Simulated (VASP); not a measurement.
A run of VASP 6.6.1:

POSCAR

```
InP3
1.0
    3.7919569076      2.1892873414      3.4117699900
   -3.7919569076      2.1892873414      3.4117699900
    0.0000000000     -4.3785746827      3.4117699900
In P
2 6
Direct
    0.2706250374      0.2706250374      0.2706250374
    0.7293749626      0.7293749626      0.7293749626
    0.8004324902      0.2440712479      0.8004324902
    0.8004324902      0.8004324902      0.2440712479
    0.2440712479      0.8004324902      0.8004324902
    0.1995675098      0.7559287521      0.1995675098
    0.7559287521      0.1995675098      0.1995675098
    0.1995675098      0.1995675098      0.7559287521
```

The input INCAR.step1:

```
ALGO = Normal
EDIFF = 1E-4
ENCUT = 520
GGA = PE
ISMEAR = -1
LASPH = True
LCHARG = False
LREAL = False
LWAVE = True
NBANDS = 38
NELM = 80
PREC = Accurate
SIGMA = 0.1
```

File INCAR.step2:

```
ALGO = Normal
EDIFF = 1E-6
ENCUT = 520
ISIF = 2
ISMEAR = -1
ISTART = 1
LASPH = True
LCHARG = False
LMIXTAU = True
LREAL = False
LWAVE = False
METAGGA = R2SCAN
NBANDS = 38
NELM = 80
PREC = Accurate
SIGMA = 0.1
```

The input KPOINTS:

```
k-points
0
Gamma
  6 6 6
```

Potentials or basis: VASP PAW PBE potentials, release 64 (In_d, P).

Launch:

```bash
$ cat potpaw_PBE.64/In_d/POTCAR potpaw_PBE.64/P/POTCAR > POTCAR
$ cp INCAR.step1 INCAR
$ mpirun -np 1 vasp_std > vasp.out
$ cp INCAR.step2 INCAR
$ mpirun -np 1 vasp_std > vasp.out
```

Hardware: 1 thread of Intel Xeon 8259CL, on a shared host.

Estimate the wall time of this run.

Wall time 27 min on 1 thread of Intel Xeon 8259CL, on a shared host, peak memory 0.35 GiB. Counts: k points 32.
